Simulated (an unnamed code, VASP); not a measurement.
Two plane-wave programs on SiS2

File INCAR:

```
PREC     = Accurate       # precision mode
ENCUT    = 500            # plane-wave cutoff, eV
EDIFF    = 1E-6           # SCF threshold, eV
ISMEAR   = 0              # smearing method
SIGMA    = 0.05           # smearing width, eV
LREAL    = False          # projectors in reciprocal space
LASPH    = True           # aspherical terms in the spheres
NELM     = 120            # most SCF steps
ALGO     = Normal         # electronic algorithm
ISIF     = 2              # what is computed and relaxed
LWAVE    = False          # write WAVECAR
LCHARG   = False          # write CHGCAR
GGA      = PE             # functional
IVDW     = 12             # dispersion correction
NBANDS   = 15             # bands
GGA_COMPAT= False
```

File KPOINTS:

```
regular mesh
0
Gamma
  6 6 6
```

File POSCAR:

```
SiS2
1.0
    0.0000000000      2.9051694807      2.9051694807
    2.9051694807      0.0000000000      2.9051694807
    2.9051694807      2.9051694807      0.0000000000
Si S
1 2
Direct
    0.0000000000      0.0000000000      0.0000000000
    0.2500000000      0.2500000000      0.2500000000
    0.7500000000      0.7500000000      0.7500000000
```

Input for the unnamed code:

```yaml
crystal:
  lattice:
    - [0.0, 2.9051694807, 2.9051694807]
    - [2.9051694807, 0.0, 2.9051694807]
    - [2.9051694807, 2.9051694807, 0.0]
  atoms:
    - { symbol: Si, position: [0.0, 0.0, 0.0] }
    - { symbol: S, position: [0.25, 0.25, 0.25] }
    - { symbol: S, position: [0.75, 0.75, 0.75] }
basis:
  ecutwfc: 420
kpoints:
  mp_grid: { grid: [6, 6, 6] }
hamiltonian:
  xc: pbe
  dispersion: d3bj
scf:
  occupations: { method: gaussian, width: 0.05 }
output:
  forces: true
  stress: true
  eigenvalues: true
```

Alike in both runs: task single point; functional PBE; dispersion D3(BJ); k mesh 6 × 6 × 6; occupations gaussian, width 0.05 eV; no spin polarisation.

```csv
,VASP,unnamed code
version,VASP 6.6.1,unnamed code
potentials or method,"VASP PAW PBE potentials, release 64 (Si, S), cutoff 500 eV","scalar-relativistic, plane waves, PAW"
valence electrons in the cell,16,16
```

```csv
,VASP,unnamed code,unnamed code less VASP
gap on the k mesh at the Fermi level (eV),none,none,-
pressure (GPa),-0.2,-0.1,+0.09
```

A gap of «none» marks a metal or a gap that the smearing closes.

Time and hardware:

- unnamed code: 1.5 s of wall time on 1 thread of an Intel Xeon Platinum 8259CL (Skylake/Cascade Lake), started by `dft run input.yaml --threads 1 --pin off --max-ram 2560MiB --backend cpu --events-out ev --progress --plain --runs-dir out`.

Each run was timed once on a shared host, so it is rough. A time includes anything else that the run computed. The unnamed code was a development build.
